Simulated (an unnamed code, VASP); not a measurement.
**Two plane-wave programs on CoBi7Te12**

```
Co Bi Te
1.0
     4.39500    2.53745   20.29333
    -4.39500    2.53745   20.29333
     0.00000   -2.53745   10.14667
Co Bi Te
1 7 12
Direct
  0.20564 0.20564 0.36381
  0.20227 0.70385 0.38984
  0.70385 0.20227 0.38984
  0.70163 0.70163 0.39294
  0.29779 0.29779 0.62059
  0.29964 0.80375 0.59923
  0.80375 0.29964 0.59923
  0.80256 0.80256 0.59000
  0.99601 0.99601 0.01400
  0.02397 0.46289 0.05072
  0.46289 0.02397 0.05072
  0.49995 0.49995 0.00159
  0.38620 0.38620 0.81074
  0.36683 0.94007 0.72199
  0.94007 0.36683 0.72199
  0.89539 0.89539 0.78895
  0.10542 0.10542 0.21006
  0.10239 0.60331 0.22616
  0.60331 0.10239 0.22616
  0.60043 0.60043 0.23145
```

Alike in both runs: task single point; functional PBEsol; k mesh 2 × 2 × 4; occupations gaussian, width 0.05 eV; no spin polarisation; Hubbard terms Co d U = 4.0 eV.

```csv
,VASP,unnamed code
version,VASP 6.6.1,unnamed code
potentials or method,"VASP PAW PBE potentials, release 64 (Co, Bi_d, Te)","scalar-relativistic, plane waves, PAW"
plane-wave cutoff (eV),600,420
valence electrons in the cell,186,314
```

|  | VASP | unnamed code | unnamed code less VASP |
| --- | --- | --- | --- |
| gap on the k mesh at the Fermi level (eV) | 0.32 | 0.29 | -0.033 |
| least direct gap on the mesh (eV) | 0.38 | 0.37 | -0.010 |
| pressure (GPa) | -1.9 | -2.0 | -0.07 |
| traceless stress, the component that is largest in VASP (GPa) | -0.21 | -0.21 | +0.001 |
| rms of the force components (eV/Å) | 0.153 | 0.157 | +0.0043 |

VASP's potentials were made for PBE, not for PBEsol. The programs project onto different local orbitals, so the same U acts differently, and such runs can settle in different states. Atom by atom the forces differ by 0.009 eV/Å (rms over components). VASP's potentials hold 186 valence electrons a cell and the unnamed code's 314, so a difference there can come from the potentials and not from the codes.

Neither program's run includes spin-orbit coupling.

Run times:

|  | VASP | unnamed code |
| --- | --- | --- |
| wall time | not given | 20 s |
| run on | 4 cores (one MPI rank each) | 8 threads |
| processor | Intel Xeon Platinum 8375C (Ice Lake) | Intel Xeon 6975P-C (Granite Rapids) |
| launch command | `mpirun -np 4 vasp_std > vasp.out` | `dft run input.yaml --threads 8 --pin off --max-ram 16384MiB --backend cpu --events-out ev --progress --plain --runs-dir out` |

Each run was timed once on a host shared with other jobs, which can slow it. A run may also have computed things that aren't shown. The unnamed code was a development build. These times show the scale of the cost.
